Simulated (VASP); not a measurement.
# HfZrS4 (an interface model) in VASP: single point with PBE+D3(BJ)

Aim: the single point of HfZrS4 (an interface model) with PBE+D3(BJ).

All numbers are computed with VASP 6.6.1; they aren't measurements. Logs are shortened: lines on timing, memory, paths and dates and some standing lists are left out, and cuts for length are marked.

## (1) The cell of the first run

The cell holds layers of an interface, 6 atoms: a = 3.633 Å, b = 3.633 Å, c = 23.980 Å, α = 90.00°, β = 90.00°, γ = 120.00°.

## (2) Single point, PBE+D3(BJ)

INCAR

```
PREC = Accurate ; ENCUT = 400
EDIFF = 1E-6 ; ISMEAR = 0
SIGMA = 0.04 ; LREAL = F
LASPH = T ; NELM = 120
ALGO = Normal ; ISIF = 2
LWAVE = F ; LCHARG = T
LDIPOL = T ; IDIPOL = 3
DIPOL = 0.5 0.5 0.500 ; GGA = PE
IVDW = 12 ; LELF = T
LVHAR = T ; LVACPOTAV = T
NBANDS = 32 ; GGA_COMPAT = F
NELMDL = -8
```

KPOINTS

```
Automatic mesh
0
Gamma
  12 12 1
```

POSCAR

```
HfZrS4
1.0
    3.6329904043      0.0000000000      0.0000000000
   -1.8164952022      3.1462619819      0.0000000000
    0.0000000000      0.0000000000     23.9800000000
S Hf Zr
4 1 1
Direct
    0.3333333333      0.6666666667      0.3193897752
    0.6666666667      0.3333333333      0.4400457214
    0.3333333333      0.6666666667      0.5588202945
    0.6666666667      0.3333333333      0.6809118989
    0.0000000000      0.0000000000      0.3797745630
    0.0000000000      0.0000000000      0.6198067047
```

Potentials or basis: VASP PAW PBE potentials, release 64 (S, Hf_pv, Zr_sv).

On the command line:

```
> cat potpaw_PBE.64/S/POTCAR potpaw_PBE.64/Hf_pv/POTCAR potpaw_PBE.64/Zr_sv/POTCAR > POTCAR
> mpirun -np 1 vasp_std > vasp.out
```

OUTCAR:

```text
PREC = Accurate
   ENCUT = 400
   EDIFF = 1E-6
   ISMEAR = 0
   LREAL = F
   LASPH = T
   NELM = 120
   ISIF = 2
   GGA = PE
   IVDW = 12
   NELMDL = -8
 IVDW          = 12

 ion  position               nearest neighbor table
   1  0.333  0.667  0.319-   5 2.55   5 2.55   5 2.55
   2  0.667  0.333  0.440-   5 2.55   5 2.55   5 2.55
   3  0.333  0.667  0.559-   6 2.56   6 2.56   6 2.56
   4  0.667  0.333  0.681-   6 2.56   6 2.56   6 2.56
   5  0.000  0.000  0.380-   2 2.55   2 2.55   2 2.55   1 2.55   1 2.55   1 2.55
   6  0.000  0.000  0.620-   3 2.56   3 2.56   3 2.56   4 2.56   4 2.56   4 2.56

  LATTYP: Found a hexagonal cell.
 ALAT       =     3.6329904043
 C/A-ratio  =     6.6006229941

  Lattice vectors:

 A1 = (   3.6329904043,   0.0000000000,   0.0000000000)
 A2 = (  -1.8164952022,   3.1462619819,   0.0000000000)
 A3 = (   0.0000000000,   0.0000000000,  23.9800000000)

Analysis of symmetry for initial positions (statically):
=====================================================================
 Subroutine PRICEL returns:
 Original cell was already a primitive cell.

 Routine SETGRP: Setting up the symmetry group for a
 hexagonal supercell.

 Subroutine GETGRP returns: Found  6 space group operations
 (whereof  6 operations were pure point group operations)
 out of a pool of 24 trial point group operations.

The static configuration has the point symmetry C_3v.

Analysis of symmetry for dynamics (positions and initial velocities):
=====================================================================
 Subroutine PRICEL returns:
 Original cell was already a primitive cell.

 Routine SETGRP: Setting up the symmetry group for a
 hexagonal supercell.

 Subroutine GETGRP returns: Found  6 space group operations
 (whereof  6 operations were pure point group operations)
 out of a pool of 24 trial point group operations.

The dynamic configuration has the point symmetry C_3v.

 Subroutine INISYM returns: Found  6 space group operations
 (whereof  6 operations are pure point group operations),
 and found     1 'primitive' translations

----------------------------------------------------------------------------------------

                                     Primitive cell

  volume of cell :     274.0995

  direct lattice vectors                    reciprocal lattice vectors
     3.632990404  0.000000000  0.000000000     0.275255338  0.158918743  0.000000000
    -1.816495202  3.146261982  0.000000000     0.000000000  0.317837486  0.000000000
     0.000000000  0.000000000 23.980000000     0.000000000  0.000000000  0.041701418

  length of vectors
     3.632990404  3.632990404 23.980000000     0.317837486  0.317837486  0.041701418

  position of ions in fractional coordinates (direct lattice)
     0.333333333  0.666666667  0.319389775
     0.666666667  0.333333333  0.440045721
     0.333333333  0.666666667  0.558820295
     0.666666667  0.333333333  0.680911899
     0.000000000  0.000000000  0.379774563
     0.000000000  0.000000000  0.619806705

  ion indices of the primitive-cell ions
   primitive index   ion index
                 1           1
                 2           2
                 3           3
                 4           4
                 5           5
                 6           6

----------------------------------------------------------------------------------------

 KPOINTS: Automatic mesh

Automatic generation of k-mesh.
 Grid dimensions read from file:
 generate k-points for:   12   12    1

 Generating k-lattice:

  Cartesian coordinates                     Fractional coordinates (reciprocal lattice)
     0.022937945  0.013243229  0.000000000     0.083333333  0.000000000  0.000000000
     0.000000000  0.026486457  0.000000000     0.000000000  0.083333333  0.000000000
     0.000000000  0.000000000  0.041701418     0.000000000  0.000000000  1.000000000

  Length of vectors
     0.026486457  0.026486457  0.041701418

  Shift w.r.t. Gamma in fractional coordinates (k-lattice)
     0.000000000  0.000000000  0.000000000

 Subroutine IBZKPT returns following result:
 ===========================================

 Found     19 irreducible k-points:

 Following reciprocal coordinates:
            Coordinates               Weight
  0.000000  0.000000  0.000000      1.000000
  0.083333 -0.000000  0.000000      6.000000
  0.166667  0.000000  0.000000      6.000000
  0.250000  0.000000  0.000000      6.000000
  0.333333 -0.000000  0.000000      6.000000
  0.416667 -0.000000  0.000000      6.000000
[... 11 lines left out ...]
  0.333333  0.250000  0.000000     12.000000
  0.333333  0.333333  0.000000      2.000000
   k-points           NKPTS =     19   k-points in BZ     NKDIM =     19   number of bands    NBANDS=     32
   number of dos      NEDOS =    301   number of ions     NIONS =      6
   total plane-waves  NPLWV =  92160
   dimension x,y,z NGX =    24 NGY =   24 NGZ =  160
   dimension x,y,z NGXF=    48 NGYF=   48 NGZF=  320
   ions per type =               4   1   1
   NGX,Y,Z   is equivalent  to a cutoff of  10.98, 10.98, 11.09 a.u.
   NGXF,Y,Z  is equivalent  to a cutoff of  21.96, 21.96, 22.18 a.u.
 SYSTEM =  unknown system
   PREC   = accura    normal or accurate (medium, high low for compatibility)
   ISTART =      0    job   : 0-new  1-cont  2-samecut
   ICHARG =      2    charge: 1-file 2-atom 10-const
   ISPIN  =      1    spin polarized calculation?
   LNONCOLLINEAR =      F non collinear calculations
   LSORBIT =      F    spin-orbit coupling
   LASPH  =      T    aspherical Exc in radial PAW
   ENCUT  =  400.0 eV  29.40 Ry    5.42 a.u.   5.92  5.92 39.11*2*pi/ulx,y,z
   NELM   =    120;   NELMIN=  2; NELMDL= -8     # of ELM steps
   EDIFF  = 0.1E-05   stopping-criterion for ELM
   LREAL  =      F    real-space projection
   EDIFFG = 0.1E-04   stopping-criterion for IOM
   NSW    =      0    number of steps for IOM
   IBRION =     -1    ionic relax: 0-MD 1-quasi-New 2-CG
   NFREE  =      0    steps in history (QN), initial steepest desc. (CG)
   ISIF   =      2    stress and relaxation
   ISYM   =      2    0-nonsym 1-usesym 2-fastsym
   POTIM  = 0.5000    time-step for ionic-motion
   TEBEG  =    0.0;   TEEND  =   0.0 temperature during run
   PSTRESS=    0.0 pullay stress
   NELECT =      46.0000    total number of electrons
   NUPDOWN=      -1.0000    fix difference up-down
   EMIN   =  10.00;   EMAX   =-10.00  energy-range for DOS
   EFERMI =   0.00;   METHOD = LEGACY
   ISMEAR =     0;   SIGMA  =   0.04  broadening in eV -4-tet -1-fermi 0-gaus
   EFERMI_NEDOS =   21; number of points for ismear=-14 and -15
   IALGO  =     38    algorithm
   IMIX   =      4    mixing-type and parameters
     AMIX     =   0.40;   BMIX     =  1.00
     AMIX_MAG =   1.60;   BMIX_MAG =  1.00
  volume/ion in A,a.u.               =      45.68       308.29
  Fermi-wavevector in a.u.,A,eV,Ry     =   0.903007  1.706437 11.094496  0.815422
  Thomas-Fermi vector in A             =   2.026280
   LORBIT       =      0    0 simple, 1 ext, 2 COOP (PROOUT), +10 PAW based schemes
   GGA     = PE    functional components
   LHFCALC =     F    Hartree Fock is set to
   AEXX    =    0.0000 exact exchange contribution
   IVDW    =    12    specifies the selected vdW correction
   LEPSILON=     F    determine dielectric tensor
   LRPA    =     F    only Hartree local field effects (RPA)
 non-spin polarized calculation
 Gauss-broadening in eV      SIGMA  =   0.04
  energy-cutoff  :      400.00
  volume of cell :      274.10
 maximum number of plane-waves:      5009
 NGX is ok and might be reduce to    24
   NGX = 11   NGY = 11   NGZ = 79

 dipolmoment           0.000000      0.000000     -0.001396 electrons x Angstroem

 number of electron      46.0000016 magnetization

 dipolmoment           0.000000      0.000000      0.002373 electrons x Angstroem

 Free energy of the ion-electron system (eV)
  ---------------------------------------------------
  ext. energy  EPLUGINS =         0.00000000
  ---------------------------------------------------
  free energy    TOTEN  =       -44.29254812 eV

  energy without entropy =      -44.29254812  energy(sigma->0) =      -44.29254812

 E-fermi :  -0.9680     XC(G=0):  -5.1050

 val. band max:       -1.3064203771   @ k =   0.0000   0.0000   0.0000
 cond. band min:      -0.2660925075   @ k =   0.5000   0.0000   0.0000
 fundamental gap:      1.0403278696
 Fermi energy:        -0.9679565289

 k-point     1 :       0.0000    0.0000    0.0000
  band No.  band energies     occupation
      1     -50.1472      2.00000
      2     -32.0067      2.00000
      3     -31.8946      2.00000
      4     -31.8946      2.00000
      5     -28.2222      2.00000
      6     -28.0569      2.00000
[... 24 lines left out ...]
     31       3.8564      0.00000
     32       4.1803      0.00000

 k-point     2 :       0.0833   -0.0000    0.0000
  band No.  band energies     occupation
      1     -50.1458      2.00000
      2     -32.0042      2.00000
      3     -31.9075      2.00000
      4     -31.8975      2.00000
      5     -28.2179      2.00000
      6     -28.0767      2.00000
[... 24 lines left out ...]
     31       3.8083      0.00000
     32       3.9515      0.00000

 k-point     3 :       0.1667    0.0000    0.0000
  band No.  band energies     occupation
      1     -50.1418      2.00000
      2     -31.9974      2.00000
      3     -31.9427      2.00000
      4     -31.9054      2.00000
      5     -28.2063      2.00000
      6     -28.1302      2.00000
[... 24 lines left out ...]
     31       3.6439      0.00000
     32       3.7514      0.00000

 k-point     4 :       0.2500    0.0000    0.0000
  band No.  band energies     occupation
      1     -50.1364      2.00000
      2     -31.9925      2.00000
      3     -31.9858      2.00000
      4     -31.9163      2.00000
      5     -28.2049      2.00000
      6     -28.1876      2.00000
[... 24 lines left out ...]
     31       3.8159      0.00000
     32       3.9183      0.00000

 k-point     5 :       0.3333   -0.0000    0.0000
  band No.  band energies     occupation
      1     -50.1310      2.00000
      2     -32.0376      2.00000
      3     -31.9784      2.00000
      4     -31.9270      2.00000
      5     -28.2741      2.00000
      6     -28.1730      2.00000
[... 409 lines left out ...]
     31       4.2986      0.00000
     32       4.7954      0.00000

 k-point    17 :       0.2500    0.2500    0.0000
  band No.  band energies     occupation
      1     -50.1256      2.00000
      2     -32.0477      2.00000
      3     -31.9762      2.00000
      4     -31.9680      2.00000
      5     -28.2882      2.00000
      6     -28.1782      2.00000
[... 24 lines left out ...]
     31       4.0273      0.00000
     32       4.7550      0.00000

 k-point    18 :       0.3333    0.2500    0.0000
  band No.  band energies     occupation
      1     -50.1237      2.00000
      2     -32.0492      2.00000
      3     -31.9944      2.00000
      4     -31.9660      2.00000
      5     -28.2902      2.00000
      6     -28.2064      2.00000
[... 24 lines left out ...]
     31       4.2369      0.00000
     32       4.5837      0.00000

 k-point    19 :       0.3333    0.3333    0.0000
  band No.  band energies     occupation
      1     -50.1229      2.00000
      2     -32.0258      2.00000
      3     -32.0255      2.00000
      4     -31.9648      2.00000
      5     -28.2543      2.00000
      6     -28.2539      2.00000
[... 24 lines left out ...]
     31       4.1333      0.00000
     32       4.6511      0.00000

------------------------ aborting loop because EDIFF is reached ----------------------------------------

 Edisp (eV)   -1.74516

 E8    (eV) :    -0.7709

  FORCE on cell =-STRESS in cart. coord.  units (eV):
  Direction    XX          YY          ZZ          XY          YZ          ZX
  --------------------------------------------------------------------------------------
  -------------------------------------------------------------------------------------
  Total      -0.52560    -0.52560    -0.21889     0.00000    -0.00000     0.00000
  in kB      -3.07226    -3.07226    -1.27949     0.00000    -0.00000     0.00000
  external pressure =       -2.47 kB  Pullay stress =        0.00 kB

 VOLUME and BASIS-vectors are now :
 -----------------------------------------------------------------------------
  energy-cutoff  :      400.00
  volume of cell :      274.10
      direct lattice vectors                 reciprocal lattice vectors
     3.632990404  0.000000000  0.000000000     0.275255338  0.158918743  0.000000000
    -1.816495202  3.146261982  0.000000000     0.000000000  0.317837486  0.000000000
     0.000000000  0.000000000 23.980000000     0.000000000  0.000000000  0.041701418

 POSITION                                       TOTAL-FORCE (eV/Angst)
 -----------------------------------------------------------------------------------
     -0.00000      2.09751      7.65897         0.000000     -0.000000      0.061295
      1.81650      1.04875     10.55230         0.000000     -0.000000     -0.065865
     -0.00000      2.09751     13.40051         0.000000     -0.000000     -0.006401
      1.81650      1.04875     16.32827        -0.000000     -0.000000      0.013076
      0.00000      0.00000      9.10699         0.000000     -0.000000      0.000601
      0.00000      0.00000     14.86296        -0.000000      0.000000     -0.002705
 -----------------------------------------------------------------------------------
    total drift:                               -0.000000      0.000000      0.000190

  FREE ENERGIE OF THE ION-ELECTRON SYSTEM (eV)
  ---------------------------------------------------
  free  energy   TOTEN  =       -46.0377042211 eV

  energy  without entropy=      -46.0377042211  energy(sigma->0) =      -46.03770422

 vacuum level on the upper side and lower side of the slab         5.066         5.028
```

It took 5.3 min on 1 thread of Intel Xeon 8481C, shared host; peak memory 0.35 GiB.

What came out:

```yaml
Free_energy: -46.0377 eV
Largest_force: 0.066 eV/Å
Band_gap_on_the_k_mesh: 1.04 eV (least direct gap 1.68 eV)
Dispersion_energy_per_atom: -0.291 eV
```

Forces in eV/Å, atoms in the order of the input:
```
S    0.000  0.000  0.061
S    0.000  0.000 -0.066
S    0.000  0.000 -0.006
S    0.000  0.000  0.013
Hf   0.000  0.000  0.001
Zr   0.000  0.000 -0.003
```

Caveat: spin-orbit coupling is left out, which moves the levels of the heavy elements.
